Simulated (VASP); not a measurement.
# RbBr (P1) in VASP: further runs

Runs on RbBr. Level: r2SCAN. Tasks: single point.

Everything below comes from runs of VASP 6.6.1. Logs are shortened: lines on timing, memory, paths and dates and some standing lists are left out, and cuts for length are marked.

## Step 1: The cell of the first run

The typed cell holds 4 atoms: a = 5.890 Å, b = 5.890 Å, c = 6.870 Å, α = 90.00°, β = 90.00°, γ = 120.00°.

## Step 2: Single point, r2SCAN

Input file POSCAR:

```
RbBr
1.0
    5.8901391669      0.0000000000      0.0000000000
   -2.9450695835      5.1010101504      0.0000000000
    0.0000000000      0.0000000000      6.8703324972
Rb Br
2 2
Direct
    0.3374051519      0.6572684431     -0.0581714204
    0.6717760588      0.3333814186      0.4369414437
    0.3347833116      0.6736459836      0.4384806705
    0.6553961107      0.3363551433      0.9324867468
```

Input file INCAR.step1:

```
PREC = Accurate ; ENCUT = 520
ISMEAR = -1 ; SIGMA = 0.146
LREAL = F ; LASPH = T
NELM = 60 ; NBANDS = 24
GGA = PE ; ALGO = Normal
EDIFF = 1E-4 ; LWAVE = T
LCHARG = F
```

Input file INCAR.step2:

```
PREC = Accurate ; ENCUT = 520
EDIFF = 1E-6 ; ISMEAR = -1
SIGMA = 0.146 ; LREAL = F
LASPH = T ; NELM = 60
ALGO = Normal ; ISIF = 2
LWAVE = F ; LCHARG = F
METAGGA = R2SCAN ; LMIXTAU = T
NBANDS = 24 ; ISTART = 1
```

Input file KPOINTS:

```
Automatic mesh
0
Gamma
  6 6 2
```

Potentials or basis: VASP PAW PBE potentials, release 64 (Rb_sv, Br).

The run is started by

```
$ cat potpaw_PBE.64/Rb_sv/POTCAR potpaw_PBE.64/Br/POTCAR > POTCAR
$ cp INCAR.step1 INCAR
$ mpirun -np 1 vasp_std > vasp.out
$ cp INCAR.step2 INCAR
$ mpirun -np 1 vasp_std > vasp.out
```

OUTCAR:

```text
PREC = Accurate
   ENCUT = 520
   EDIFF = 1E-6
   ISMEAR = -1
   LREAL = F
   LASPH = T
   NELM = 60
   ISIF = 2
   METAGGA = R2SCAN
   ISTART = 1

 ion  position               nearest neighbor table
   1  0.337  0.657  0.942-   4 3.26   3 3.41   3 3.46   4 3.47   4 3.48   2 4.78   2 4.81   2 4.83
                             2 4.84   2 4.85   2 4.89
   2  0.672  0.333  0.437-   3 3.37   3 3.38   4 3.41   3 3.45   4 3.47   1 4.78   1 4.81   1 4.83
                             1 4.84   1 4.85   1 4.89
   3  0.335  0.674  0.438-   2 3.37   2 3.38   1 3.41   2 3.45   1 3.46
   4  0.655  0.336  0.932-   1 3.26   2 3.41   1 3.47   2 3.47   1 3.48

  LATTYP: Found a hexagonal cell.
 ALAT       =     5.8901391669
 C/A-ratio  =     1.1664125927

  Lattice vectors:

 A1 = (   5.8901391669,   0.0000000000,   0.0000000000)
 A2 = (  -2.9450695835,   5.1010101504,   0.0000000000)
 A3 = (   0.0000000000,   0.0000000000,   6.8703324972)

Analysis of symmetry for initial positions (statically):
=====================================================================
 Subroutine PRICEL returns:
 Original cell was already a primitive cell.

 Routine SETGRP: Setting up the symmetry group for a
 hexagonal supercell.

 Subroutine GETGRP returns: Found  1 space group operations
 (whereof  1 operations were pure point group operations)
 out of a pool of 24 trial point group operations.

The static configuration has the point symmetry C_1 .

Analysis of symmetry for dynamics (positions and initial velocities):
=====================================================================
 Subroutine PRICEL returns:
 Original cell was already a primitive cell.

 Routine SETGRP: Setting up the symmetry group for a
 hexagonal supercell.

 Subroutine GETGRP returns: Found  1 space group operations
 (whereof  1 operations were pure point group operations)
 out of a pool of 24 trial point group operations.

The dynamic configuration has the point symmetry C_1 .

 Subroutine INISYM returns: Found  1 space group operations
 (whereof  1 operations are pure point group operations),
 and found     1 'primitive' translations

----------------------------------------------------------------------------------------

                                     Primitive cell

  volume of cell :     206.4237

  direct lattice vectors                    reciprocal lattice vectors
     5.890139167  0.000000000  0.000000000     0.169775276  0.098019801  0.000000000
    -2.945069584  5.101010150  0.000000000     0.000000000  0.196039602  0.000000000
     0.000000000  0.000000000  6.870332497     0.000000000  0.000000000  0.145553363

  length of vectors
     5.890139167  5.890139167  6.870332497     0.196039602  0.196039602  0.145553363

  position of ions in fractional coordinates (direct lattice)
     0.337405152  0.657268443  0.941828580
     0.671776059  0.333381419  0.436941444
     0.334783312  0.673645984  0.438480670
     0.655396111  0.336355143  0.932486747

  ion indices of the primitive-cell ions
   primitive index   ion index
                 1           1
                 2           2
                 3           3
                 4           4

----------------------------------------------------------------------------------------

 KPOINTS: Automatic mesh

Automatic generation of k-mesh.
 Grid dimensions read from file:
 generate k-points for:    6    6    2

 Generating k-lattice:

  Cartesian coordinates                     Fractional coordinates (reciprocal lattice)
     0.028295879  0.016336634  0.000000000     0.166666667  0.000000000  0.000000000
     0.000000000  0.032673267  0.000000000     0.000000000  0.166666667  0.000000000
     0.000000000  0.000000000  0.072776682     0.000000000  0.000000000  0.500000000

  Length of vectors
     0.032673267  0.032673267  0.072776682

  Shift w.r.t. Gamma in fractional coordinates (k-lattice)
     0.000000000  0.000000000  0.000000000

 Subroutine IBZKPT returns following result:
 ===========================================

 Found     40 irreducible k-points:

 Following reciprocal coordinates:
            Coordinates               Weight
  0.000000  0.000000  0.000000      1.000000
  0.166667  0.000000  0.000000      2.000000
  0.000000  0.166667  0.000000      2.000000
 -0.166667  0.166667  0.000000      2.000000
  0.333333  0.000000  0.000000      2.000000
  0.000000  0.333333  0.000000      2.000000
[... 16 lines left out ...]
  0.000000  0.166667  0.500000      2.000000
 -0.166667  0.166667  0.500000      2.000000
 [... further k-points ...]
   k-points           NKPTS =     40   k-points in BZ     NKDIM =     40   number of bands    NBANDS=     24
   number of dos      NEDOS =    301   number of ions     NIONS =      4
   total plane-waves  NPLWV = 124416
   dimension x,y,z NGX =    48 NGY =   48 NGZ =   54
   dimension x,y,z NGXF=    96 NGYF=   96 NGZF=  108
   ions per type =               2   2
   NGX,Y,Z   is equivalent  to a cutoff of  13.55, 13.55, 13.07 a.u.
   NGXF,Y,Z  is equivalent  to a cutoff of  27.10, 27.10, 26.13 a.u.
 SYSTEM =  unknown system
   PREC   = accura    normal or accurate (medium, high low for compatibility)
   ISTART =      1    job   : 0-new  1-cont  2-samecut
   ICHARG =      0    charge: 1-file 2-atom 10-const
   ISPIN  =      1    spin polarized calculation?
   LNONCOLLINEAR =      F non collinear calculations
   LSORBIT =      F    spin-orbit coupling
   LASPH  =      T    aspherical Exc in radial PAW
   ENCUT  =  520.0 eV  38.22 Ry    6.18 a.u.  10.95 10.95 12.77*2*pi/ulx,y,z
   NELM   =     60;   NELMIN=  2; NELMDL=  0     # of ELM steps
   EDIFF  = 0.1E-05   stopping-criterion for ELM
   LREAL  =      F    real-space projection
   EDIFFG = 0.1E-04   stopping-criterion for IOM
   NSW    =      0    number of steps for IOM
   IBRION =     -1    ionic relax: 0-MD 1-quasi-New 2-CG
   NFREE  =      0    steps in history (QN), initial steepest desc. (CG)
   ISIF   =      2    stress and relaxation
   ISYM   =      2    0-nonsym 1-usesym 2-fastsym
   POTIM  = 0.5000    time-step for ionic-motion
   TEBEG  =    0.0;   TEEND  =   0.0 temperature during run
   PSTRESS=    0.0 pullay stress
   NELECT =      32.0000    total number of electrons
   NUPDOWN=      -1.0000    fix difference up-down
   EMIN   =  10.00;   EMAX   =-10.00  energy-range for DOS
   EFERMI =   0.00;   METHOD = LEGACY
   ISMEAR =    -1;   SIGMA  =   0.15  broadening in eV -4-tet -1-fermi 0-gaus
   EFERMI_NEDOS =   21; number of points for ismear=-14 and -15
   IALGO  =     38    algorithm
   IMIX   =      4    mixing-type and parameters
     AMIX     =   0.40;   BMIX     =  1.00
     AMIX_MAG =   1.60;   BMIX_MAG =  1.00
  volume/ion in A,a.u.               =      51.61       348.25
  Fermi-wavevector in a.u.,A,eV,Ry     =   0.879438  1.661896 10.522887  0.773410
  Thomas-Fermi vector in A             =   1.999661
   LORBIT       =      0    0 simple, 1 ext, 2 COOP (PROOUT), +10 PAW based schemes
   METAGGA = R2SCAN    functional components
   LHFCALC =     F    Hartree Fock is set to
   AEXX    =    0.0000 exact exchange contribution
   IVDW    =     0    specifies the selected vdW correction
   LEPSILON=     F    determine dielectric tensor
   LRPA    =     F    only Hartree local field effects (RPA)
 non-spin polarized calculation
  energy-cutoff  :      520.00
  volume of cell :      206.42
 maximum number of plane-waves:      5580
 NGX is ok and might be reduce to    48

 number of electron      32.0000000 magnetization

 Free energy of the ion-electron system (eV)
  ---------------------------------------------------
  ext. energy  EPLUGINS =         0.00000000
  ---------------------------------------------------
  free energy    TOTEN  =       -62.02603503 eV

  energy without entropy =      -62.02603484  energy(sigma->0) =      -62.02603494

 E-fermi :  -0.3761     XC(G=0):  -6.4012

 val. band max:       -2.9716162496   @ k =   0.0000   0.0000   0.0000
 cond. band min:       1.6770525797   @ k =   0.0000   0.0000   0.0000
 fundamental gap:      4.6486688294
 Fermi energy:        -0.3760742094

 k-point     1 :       0.0000    0.0000    0.0000
  band No.  band energies     occupation
      1     -28.3544      2.00000
      2     -28.3437      2.00000
      3     -15.5176      2.00000
      4     -15.4749      2.00000
      5     -12.0069      2.00000
      6     -11.9660      2.00000
[... 16 lines left out ...]
     23       5.7908      0.00000
     24       5.8975      0.00000

 k-point     2 :       0.1667    0.0000    0.0000
  band No.  band energies     occupation
      1     -28.3537      2.00000
      2     -28.3440      2.00000
      3     -15.5242      2.00000
      4     -15.4866      2.00000
      5     -11.9984      2.00000
      6     -11.9711      2.00000
[... 16 lines left out ...]
     23       5.7273      0.00000
     24       6.0000      0.00000

 k-point     3 :       0.0000    0.1667    0.0000
  band No.  band energies     occupation
      1     -28.3537      2.00000
      2     -28.3440      2.00000
      3     -15.5241      2.00000
      4     -15.4872      2.00000
      5     -11.9987      2.00000
      6     -11.9726      2.00000
[... 16 lines left out ...]
     23       5.7632      0.00000
     24       5.9960      0.00000

 k-point     4 :      -0.1667    0.1667    0.0000
  band No.  band energies     occupation
      1     -28.3537      2.00000
      2     -28.3440      2.00000
      3     -15.5252      2.00000
      4     -15.4875      2.00000
      5     -11.9981      2.00000
      6     -11.9685      2.00000
[... 16 lines left out ...]
     23       5.7862      0.00000
     24       5.9901      0.00000

 k-point     5 :       0.3333    0.0000    0.0000
  band No.  band energies     occupation
      1     -28.3522      2.00000
      2     -28.3448      2.00000
      3     -15.5364      2.00000
      4     -15.5106      2.00000
      5     -11.9804      2.00000
      6     -11.9769      2.00000
[... 16 lines left out ...]
     23       5.8033      0.00000
     24       5.9476      0.00000

 k-point     6 :       0.0000    0.3333    0.0000
  band No.  band energies     occupation
      1     -28.3522      2.00000
      2     -28.3447      2.00000
      3     -15.5354      2.00000
      4     -15.5129      2.00000
      5     -11.9818      2.00000
      6     -11.9781      2.00000
[... 16 lines left out ...]
     23       5.8185      0.00000
     24       5.9001      0.00000
[... 379 lines left out ...]
 k-point    21 :       0.0000    0.0000    0.5000
  band No.  band energies     occupation
      1     -28.3514      2.00000
      2     -28.3465      2.00000
      3     -15.5292      2.00000
      4     -15.5221      2.00000
      5     -11.9418      2.00000
      6     -11.9391      2.00000
[... 16 lines left out ...]
     23       6.1931      0.00000
     24       6.2393      0.00000

 k-point    22 :       0.1667    0.0000    0.5000
  band No.  band energies     occupation
      1     -28.3512      2.00000
      2     -28.3463      2.00000
      3     -15.5376      2.00000
      4     -15.5317      2.00000
      5     -11.9441      2.00000
      6     -11.9407      2.00000
[... 16 lines left out ...]
     23       6.1725      0.00000
     24       6.2554      0.00000

 k-point    23 :       0.0000    0.1667    0.5000
  band No.  band energies     occupation
      1     -28.3512      2.00000
      2     -28.3463      2.00000
      3     -15.5378      2.00000
      4     -15.5319      2.00000
      5     -11.9446      2.00000
      6     -11.9417      2.00000
[... 16 lines left out ...]
     23       6.1783      0.00000
     24       6.2831      0.00000

 k-point    24 :      -0.1667    0.1667    0.5000
  band No.  band energies     occupation
      1     -28.3512      2.00000
      2     -28.3463      2.00000
      3     -15.5397      2.00000
      4     -15.5313      2.00000
      5     -11.9419      2.00000
      6     -11.9390      2.00000
[... 16 lines left out ...]
     23       6.1572      0.00000
     24       6.3003      0.00000

 [... further k-points ...]

------------------------ aborting loop because EDIFF is reached ----------------------------------------

  FORCE on cell =-STRESS in cart. coord.  units (eV):
  Direction    XX          YY          ZZ          XY          YZ          ZX
  --------------------------------------------------------------------------------------
  -------------------------------------------------------------------------------------
  Total        0.1941292      0.0332287      0.1435668     -0.2067711      0.0078961     -0.0148661
  in kB        1.5067525      0.2579078      1.1143078     -1.6048742      0.0612863     -0.1153847
  external PRESSURE =       0.9596560 kB  Pullay stress =       0.0000000 kB

 VOLUME and BASIS-vectors are now :
 -----------------------------------------------------------------------------
  energy-cutoff  :      520.00
  volume of cell :      206.42
      direct lattice vectors                 reciprocal lattice vectors
     5.890139167  0.000000000  0.000000000     0.169775276  0.098019801  0.000000000
    -2.945069584  5.101010150  0.000000000     0.000000000  0.196039602  0.000000000
     0.000000000  0.000000000  6.870332497     0.000000000  0.000000000  0.145553363

 POSITION                                       TOTAL-FORCE (eV/Angst)
 -----------------------------------------------------------------------------------
      0.05166      3.35273      6.47068        -0.184617      0.105572     -0.046534
      2.97502      1.70058      3.00193        -0.049789      0.036764     -0.021780
     -0.01201      3.43628      3.01251         0.046067     -0.048035      0.013420
      2.86978      1.71575      6.40649         0.188339     -0.094301      0.054895
 -----------------------------------------------------------------------------------
    total drift:                               -0.000240     -0.000193     -0.001106

  FREE ENERGIE OF THE ION-ELECTRON SYSTEM (eV)
  ---------------------------------------------------
  free  energy   TOTEN  =       -62.0260350344 eV

  energy  without entropy=      -62.0260348443  energy(sigma->0) =      -62.02603494
```

Wall time 25 min (1 thread of Intel Xeon 8259CL, shared host); peak memory 0.46 GiB.

Results:

```yaml
Free_energy: -62.0260 eV
Pressure: 0.1 GPa
Largest_force: 0.218 eV/Å
Band_gap_on_the_k_mesh: 4.65 eV
```

Forces on the atoms (eV/Å):
```
Rb  -0.185  0.106 -0.047
Rb  -0.050  0.037 -0.022
Br   0.046 -0.048  0.013
Br   0.188 -0.094  0.055
```

Stress tensor (GPa, compression positive):
```
 0.15 -0.16 -0.01
-0.16  0.03  0.01
-0.01  0.01  0.11
```

Caveat: the k points lie up to 0.46 Å⁻¹ apart; the atoms stand as in a frame of molecular dynamics; the structure was generated, so it needn't be the stable form of RbBr; the PAW data sets were made with another functional, which shifts forces and pressure a little.

## Step 3: Single point, r2SCAN

Input file POSCAR:

```
RbBr
1.0
    5.8901391669      0.0000000000      0.0000000000
   -2.9450695835      5.1010101504      0.0000000000
    0.0000000000      0.0000000000      6.8703324972
Rb Br
2 2
Direct
    0.3412361571      0.6481081007     -0.0539167500
    0.6768329939      0.3335108047      0.4363478771
    0.3362700149      0.6805140350      0.4394852798
    0.6444026600      0.3391469433      0.9275661698
```

Input file INCAR.step1:

```
SYSTEM = RbBr
PREC = Accurate
ENCUT = 520
ISMEAR = -1
SIGMA = 0.146
LREAL = .False.
LASPH = .True.
NELM = 80
NBANDS = 24
GGA = PE
ALGO = Normal
EDIFF = 1E-4
LWAVE = .True.
LCHARG = .False.
```

Input file INCAR.step2:

```
SYSTEM = RbBr
PREC = Accurate
ENCUT = 520
EDIFF = 1E-6
ISMEAR = -1
SIGMA = 0.146
LREAL = .False.
LASPH = .True.
NELM = 80
ALGO = Normal
ISIF = 2
LWAVE = .False.
LCHARG = .False.
METAGGA = R2SCAN
LMIXTAU = .True.
NBANDS = 24
ISTART = 1
```

Input file KPOINTS:

```
Automatic mesh
0
Gamma
  6 6 2
  0 0 0
```

Potentials or basis: VASP PAW PBE potentials, release 64 (Rb_sv, Br).

The run is started by

```
$ cat potpaw_PBE.64/Rb_sv/POTCAR potpaw_PBE.64/Br/POTCAR > POTCAR
$ cp INCAR.step1 INCAR
$ mpirun -np 1 vasp_std > vasp.out
$ cp INCAR.step2 INCAR
$ mpirun -np 1 vasp_std > vasp.out
```

Run time: 30 min. Hardware: 1 thread of Intel Xeon 8259CL, shared host; peak memory 0.46 GiB.

The run converged. Its results:

```
Free energy            : -61.9684 eV
Pressure               : 0.2 GPa
Largest force          : 0.514 eV/Å
Band gap on the k mesh : 4.65 eV
```

Forces on the atoms (eV/Å):
```
Rb  -0.438  0.256 -0.083
Rb  -0.090  0.073 -0.041
Br   0.085 -0.094  0.027
Br   0.444 -0.235  0.097
```

Stress tensor (GPa, compression positive):
```
 0.47 -0.39 -0.05
-0.39  0.14  0.03
-0.05  0.03  0.10
```

Levels at points of the mesh, in eV from the valence-band top:
```csv
k point,band 14,band 15,band 16,band 17,band 18,band 19
"(0.00, 0.00, 0.00)",-0.27,-0.22,0.00,4.65,7.59,7.68
"(0.50, 0.00, 0.00)",-0.29,-0.12,-0.10,6.32,6.82,6.91
"(0.00, 0.50, 0.00)",-0.25,-0.17,-0.12,6.27,6.89,6.90
"(0.50, 0.50, 0.00)",-0.27,-0.15,-0.11,6.14,6.91,6.98
"(0.00, 0.00, 0.50)",-0.32,-0.31,-0.27,5.77,5.83,8.71
"(0.50, 0.00, 0.50)",-0.27,-0.23,-0.20,6.55,6.75,8.17
"(0.00, 0.50, 0.50)",-0.25,-0.23,-0.20,6.54,6.74,8.08
"(0.50, 0.50, 0.50)",-0.25,-0.23,-0.21,6.39,6.73,8.02
```

Caveat: the k points lie up to 0.46 Å⁻¹ apart; the atoms stand as in a frame of molecular dynamics; the structure was generated, so it needn't be the stable form of RbBr; the PAW data sets were made with another functional, which shifts forces and pressure a little.

(Continued in part 2 of 2.)
